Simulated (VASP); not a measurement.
# MnHg (P4/mmm) in VASP: single point with r2SCAN

Aim: the single point of MnHg with r2SCAN.

All numbers are computed with VASP 6.6.1; they aren't measurements. Logs are shortened: lines on timing, memory, paths and dates and some standing lists are left out, and cuts for length are marked.

## 1. The cell of the first run

It takes space group P4/mmm (No. 123, tetragonal). Conventional cell: a = 3.265 Å, b = 3.265 Å, c = 3.289 Å, α = 90.00°, β = 90.00°, γ = 90.00°. Within 3.7 Å of Hg (site symmetry 4/mmm) lie 8 Mn at 2.83 Å and 6 Hg at 3.26 to 3.29 Å. Within 3.7 Å of Mn (site symmetry 4/mmm) lie 8 Hg at 2.83 Å and 6 Mn at 3.26 to 3.29 Å.

## 2. Single point, r2SCAN

File POSCAR:

```
MnHg
1.0
    3.2645500000      0.0000000000      0.0000000000
    0.0000000000      3.2645500000      0.0000000000
    0.0000000000      0.0000000000      3.2893720000
Hg Mn
1 1
Direct
    0.0000000000      0.0000000000      0.0000000000
    0.5000000000      0.5000000000      0.5000000000
```

File INCAR.step1:

```
PREC = Accurate ; ENCUT = 550
ISMEAR = -1 ; SIGMA = 0.0565
LREAL = False ; LASPH = True
NELM = 120 ; NBANDS = 20
GGA = PE ; ALGO = Normal
EDIFF = 1E-5 ; LWAVE = True
LCHARG = False ; GGA_COMPAT = False
```

File INCAR.step2:

```
PREC = Accurate ; ENCUT = 550
EDIFF = 1E-6 ; ISMEAR = -1
SIGMA = 0.0565 ; LREAL = False
LASPH = True ; NELM = 120
ALGO = Normal ; ISIF = 2
LWAVE = False ; LCHARG = False
METAGGA = R2SCAN ; LMIXTAU = True
NBANDS = 20 ; ISTART = 1
GGA_COMPAT = False
```

File KPOINTS:

```
Automatic mesh
0
Gamma
  6 6 6
```

Potentials or basis: VASP PAW PBE potentials, release 64 (Hg, Mn_pv).

Launch:

```bash
$ cat potpaw_PBE.64/Hg/POTCAR potpaw_PBE.64/Mn_pv/POTCAR > POTCAR
$ cp INCAR.step1 INCAR
$ mpirun -np 1 vasp_std > vasp.out
$ cp INCAR.step2 INCAR
$ mpirun -np 1 vasp_std > vasp.out
```

OUTCAR:

```text
PREC = Accurate
   ENCUT = 550
   EDIFF = 1E-6
   ISMEAR = -1
   LREAL = False
   LASPH = True
   NELM = 120
   ISIF = 2
   METAGGA = R2SCAN
   ISTART = 1

 ion  position               nearest neighbor table
   1  0.000  0.000  0.000-   2 2.83   2 2.83   2 2.83   2 2.83   2 2.83   2 2.83   2 2.83   2 2.83

   2  0.500  0.500  0.500-   1 2.83   1 2.83   1 2.83   1 2.83   1 2.83   1 2.83   1 2.83   1 2.83

  LATTYP: Found a simple tetragonal cell.
 ALAT       =     3.2645500000
 C/A-ratio  =     1.0076034982

  Lattice vectors:

 A1 = (   3.2645500000,   0.0000000000,   0.0000000000)
 A2 = (   0.0000000000,   3.2645500000,   0.0000000000)
 A3 = (   0.0000000000,   0.0000000000,   3.2893720000)

Analysis of symmetry for initial positions (statically):
=====================================================================
 Subroutine PRICEL returns:
 Original cell was already a primitive cell.

 Routine SETGRP: Setting up the symmetry group for a
 simple tetragonal supercell.

 Subroutine GETGRP returns: Found 16 space group operations
 (whereof 16 operations were pure point group operations)
 out of a pool of 16 trial point group operations.

The static configuration has the point symmetry D_4h.

Analysis of symmetry for dynamics (positions and initial velocities):
=====================================================================
 Subroutine PRICEL returns:
 Original cell was already a primitive cell.

 Routine SETGRP: Setting up the symmetry group for a
 simple tetragonal supercell.

 Subroutine GETGRP returns: Found 16 space group operations
 (whereof 16 operations were pure point group operations)
 out of a pool of 16 trial point group operations.

The dynamic configuration has the point symmetry D_4h.

 Subroutine INISYM returns: Found 16 space group operations
 (whereof 16 operations are pure point group operations),
 and found     1 'primitive' translations

----------------------------------------------------------------------------------------

                                     Primitive cell

  volume of cell :      35.0558

  direct lattice vectors                    reciprocal lattice vectors
     3.264550000  0.000000000  0.000000000     0.306320932  0.000000000  0.000000000
     0.000000000  3.264550000  0.000000000     0.000000000  0.306320932  0.000000000
     0.000000000  0.000000000  3.289372000     0.000000000  0.000000000  0.304009398

  length of vectors
     3.264550000  3.264550000  3.289372000     0.306320932  0.306320932  0.304009398

  position of ions in fractional coordinates (direct lattice)
     0.000000000  0.000000000  0.000000000
     0.500000000  0.500000000  0.500000000

  ion indices of the primitive-cell ions
   primitive index   ion index
                 1           1
                 2           2

----------------------------------------------------------------------------------------

 KPOINTS: Automatic mesh

Automatic generation of k-mesh.
 Grid dimensions read from file:
 generate k-points for:    6    6    6

 Generating k-lattice:

  Cartesian coordinates                     Fractional coordinates (reciprocal lattice)
     0.051053489  0.000000000  0.000000000     0.166666667  0.000000000  0.000000000
     0.000000000  0.051053489  0.000000000     0.000000000  0.166666667  0.000000000
     0.000000000  0.000000000  0.050668233     0.000000000  0.000000000  0.166666667

  Length of vectors
     0.051053489  0.051053489  0.050668233

  Shift w.r.t. Gamma in fractional coordinates (k-lattice)
     0.000000000  0.000000000  0.000000000

 Subroutine IBZKPT returns following result:
 ===========================================

 Found     40 irreducible k-points:

 Following reciprocal coordinates:
            Coordinates               Weight
  0.000000  0.000000  0.000000      1.000000
  0.166667  0.000000  0.000000      4.000000
  0.333333  0.000000  0.000000      4.000000
  0.500000  0.000000  0.000000      2.000000
  0.166667  0.166667  0.000000      4.000000
  0.333333  0.166667  0.000000      8.000000
[... 16 lines left out ...]
  0.333333  0.000000  0.333333      8.000000
  0.500000  0.000000  0.333333      4.000000
 [... further k-points ...]
   k-points           NKPTS =     40   k-points in BZ     NKDIM =     40   number of bands    NBANDS=     20
   number of dos      NEDOS =    301   number of ions     NIONS =      2
   total plane-waves  NPLWV =  21952
   dimension x,y,z NGX =    28 NGY =   28 NGZ =   28
   dimension x,y,z NGXF=    56 NGYF=   56 NGZF=   56
   ions per type =               1   1
   NGX,Y,Z   is equivalent  to a cutoff of  14.26, 14.26, 14.15 a.u.
   NGXF,Y,Z  is equivalent  to a cutoff of  28.52, 28.52, 28.30 a.u.
 SYSTEM =  unknown system
   PREC   = accura    normal or accurate (medium, high low for compatibility)
   ISTART =      1    job   : 0-new  1-cont  2-samecut
   ICHARG =      0    charge: 1-file 2-atom 10-const
   ISPIN  =      1    spin polarized calculation?
   LNONCOLLINEAR =      F non collinear calculations
   LSORBIT =      F    spin-orbit coupling
   LASPH  =      T    aspherical Exc in radial PAW
   ENCUT  =  550.0 eV  40.42 Ry    6.36 a.u.   6.24  6.24  6.29*2*pi/ulx,y,z
   NELM   =    120;   NELMIN=  2; NELMDL=  0     # of ELM steps
   EDIFF  = 0.1E-05   stopping-criterion for ELM
   LREAL  =      F    real-space projection
   EDIFFG = 0.1E-04   stopping-criterion for IOM
   NSW    =      0    number of steps for IOM
   IBRION =     -1    ionic relax: 0-MD 1-quasi-New 2-CG
   NFREE  =      0    steps in history (QN), initial steepest desc. (CG)
   ISIF   =      2    stress and relaxation
   ISYM   =      2    0-nonsym 1-usesym 2-fastsym
   POTIM  = 0.5000    time-step for ionic-motion
   TEBEG  =    0.0;   TEEND  =   0.0 temperature during run
   PSTRESS=    0.0 pullay stress
   NELECT =      25.0000    total number of electrons
   NUPDOWN=      -1.0000    fix difference up-down
   EMIN   =  10.00;   EMAX   =-10.00  energy-range for DOS
   EFERMI =   0.00;   METHOD = LEGACY
   ISMEAR =    -1;   SIGMA  =   0.06  broadening in eV -4-tet -1-fermi 0-gaus
   EFERMI_NEDOS =   21; number of points for ismear=-14 and -15
   IALGO  =     38    algorithm
   IMIX   =      4    mixing-type and parameters
     AMIX     =   0.40;   BMIX     =  1.00
     AMIX_MAG =   1.60;   BMIX_MAG =  1.00
  volume/ion in A,a.u.               =      17.53       118.28
  Fermi-wavevector in a.u.,A,eV,Ry     =   1.462632  2.763973 29.106824  2.139291
  Thomas-Fermi vector in A             =   2.578822
   LORBIT       =      0    0 simple, 1 ext, 2 COOP (PROOUT), +10 PAW based schemes
   METAGGA = R2SCAN    functional components
   LHFCALC =     F    Hartree Fock is set to
   AEXX    =    0.0000 exact exchange contribution
   IVDW    =     0    specifies the selected vdW correction
   LEPSILON=     F    determine dielectric tensor
   LRPA    =     F    only Hartree local field effects (RPA)
 non-spin polarized calculation
  energy-cutoff  :      550.00
  volume of cell :       35.06
 maximum number of plane-waves:      1064
 NGX is ok and might be reduce to    28

 number of electron      25.0000013 magnetization

 Free energy of the ion-electron system (eV)
  ---------------------------------------------------
  ext. energy  EPLUGINS =         0.00000000
  ---------------------------------------------------
  free energy    TOTEN  =       -61.44476833 eV

  energy without entropy =      -61.38281268  energy(sigma->0) =      -61.41379051

 E-fermi :   5.0669     XC(G=0): -12.9028

 val. band max:        5.0339915565   @ k =   0.1667   0.1667   0.1667
 cond. band min:       5.0812788464   @ k =   0.3333   0.3333   0.3333
 fundamental gap:      0.0472872899
 Fermi energy:         5.0669027038

 k-point     1 :       0.0000    0.0000    0.0000
  band No.  band energies     occupation
      1     -44.4061      2.00000
      2     -44.4061      2.00000
      3     -44.4059      2.00000
      4      -4.5014      2.00000
      5      -3.2710      2.00000
      6      -3.2563      2.00000
[... 12 lines left out ...]
     19      17.9232      0.00000
     20      18.0470      0.00000

 k-point     2 :       0.1667    0.0000    0.0000
  band No.  band energies     occupation
      1     -44.4119      2.00000
      2     -44.4058      2.00000
      3     -44.4056      2.00000
      4      -4.0614      2.00000
      5      -3.1929      2.00000
      6      -3.0236      2.00000
[... 12 lines left out ...]
     19      18.0143      0.00000
     20      20.6128      0.00000

 k-point     3 :       0.3333    0.0000    0.0000
  band No.  band energies     occupation
      1     -44.4234      2.00000
      2     -44.4050      2.00000
      3     -44.4049      2.00000
      4      -3.3370      2.00000
      5      -3.0520      2.00000
      6      -2.2731      2.00000
[... 12 lines left out ...]
     19      18.1829      0.00000
     20      20.7988      0.00000

 k-point     4 :       0.5000    0.0000    0.0000
  band No.  band energies     occupation
      1     -44.4292      2.00000
      2     -44.4047      2.00000
      3     -44.4045      2.00000
      4      -3.1088      2.00000
      5      -2.9777      2.00000
      6      -2.3682      2.00000
[... 12 lines left out ...]
     19      18.3172      0.00000
     20      18.3274      0.00000

 k-point     5 :       0.1667    0.1667    0.0000
  band No.  band energies     occupation
      1     -44.4117      2.00000
      2     -44.4112      2.00000
      3     -44.4052      2.00000
      4      -3.6516      2.00000
      5      -3.0228      2.00000
      6      -2.9095      2.00000
[... 12 lines left out ...]
     19      20.2209      0.00000
     20      20.5836      0.00000
[... 353 lines left out ...]
      6      -2.2490      2.00000
[... 12 lines left out ...]
     19      18.2521      0.00000
     20      20.8638      0.00000

 k-point    22 :       0.1667    0.0000    0.3333
  band No.  band energies     occupation
      1     -44.4212      2.00000
      2     -44.4107      2.00000
      3     -44.4047      2.00000
      4      -3.1792      2.00000
      5      -2.8312      2.00000
      6      -2.5453      2.00000
[... 12 lines left out ...]
     19      18.1526      0.00000
     20      20.3130      0.00000

 k-point    23 :       0.3333    0.0000    0.3333
  band No.  band energies     occupation
      1     -44.4218      2.00000
      2     -44.4200      2.00000
      3     -44.4038      2.00000
      4      -3.1102      2.00000
      5      -3.0069      2.00000
      6      -2.3274      2.00000
[... 12 lines left out ...]
     19      18.1692      0.00000
     20      19.6760      0.00000

 k-point    24 :       0.5000    0.0000    0.3333
  band No.  band energies     occupation
      1     -44.4273      2.00000
      2     -44.4194      2.00000
      3     -44.4033      2.00000
      4      -3.2167      2.00000
      5      -3.0241      2.00000
      6      -2.4266      2.00000
[... 12 lines left out ...]
     19      18.5981      0.00000
     20      18.7374      0.00000

 [... further k-points ...]

------------------------ aborting loop because EDIFF is reached ----------------------------------------

  FORCE on cell =-STRESS in cart. coord.  units (eV):
  Direction    XX          YY          ZZ          XY          YZ          ZX
  --------------------------------------------------------------------------------------
  -------------------------------------------------------------------------------------
  Total       -3.3482314     -3.3482314     -3.3541668      0.0000000     -0.0000000     -0.0000000
  in kB     -153.0264169   -153.0264169   -153.2976859      0.0000000     -0.0000000     -0.0000000
  external PRESSURE =    -153.1168399 kB  Pullay stress =       0.0000000 kB

 VOLUME and BASIS-vectors are now :
 -----------------------------------------------------------------------------
  energy-cutoff  :      550.00
  volume of cell :       35.06
      direct lattice vectors                 reciprocal lattice vectors
     3.264550000  0.000000000  0.000000000     0.306320932  0.000000000  0.000000000
     0.000000000  3.264550000  0.000000000     0.000000000  0.306320932  0.000000000
     0.000000000  0.000000000  3.289372000     0.000000000  0.000000000  0.304009398

 POSITION                                       TOTAL-FORCE (eV/Angst)
 -----------------------------------------------------------------------------------
      0.00000      0.00000      0.00000         0.000000      0.000000      0.000000
      1.63227      1.63227      1.64469         0.000000      0.000000      0.000000
 -----------------------------------------------------------------------------------
    total drift:                                0.000000      0.000000      0.000000

  FREE ENERGIE OF THE ION-ELECTRON SYSTEM (eV)
  ---------------------------------------------------
  free  energy   TOTEN  =       -61.4447683345 eV

  energy  without entropy=      -61.3828126798  energy(sigma->0) =      -61.41379051
```

Wall time 1.8 min (1 thread of Intel Xeon 8481C, shared host); peak memory 0.19 GiB.

Results:

| Item | Value |
| --- | --- |
| Free energy | -61.4448 eV |
| Pressure | -15.3 GPa |
| Band gap on the k mesh | zero (an odd number of electrons rules out a gap without spin polarisation) |

Caveat: the cell stands under tension; the PAW data sets were made with another functional, which shifts forces and pressure a little; spin-orbit coupling is left out, which moves the levels of the heavy elements; the run has no spin polarisation.

The gap in the log of VASP goes by the Fermi energy; the results here count the filled bands.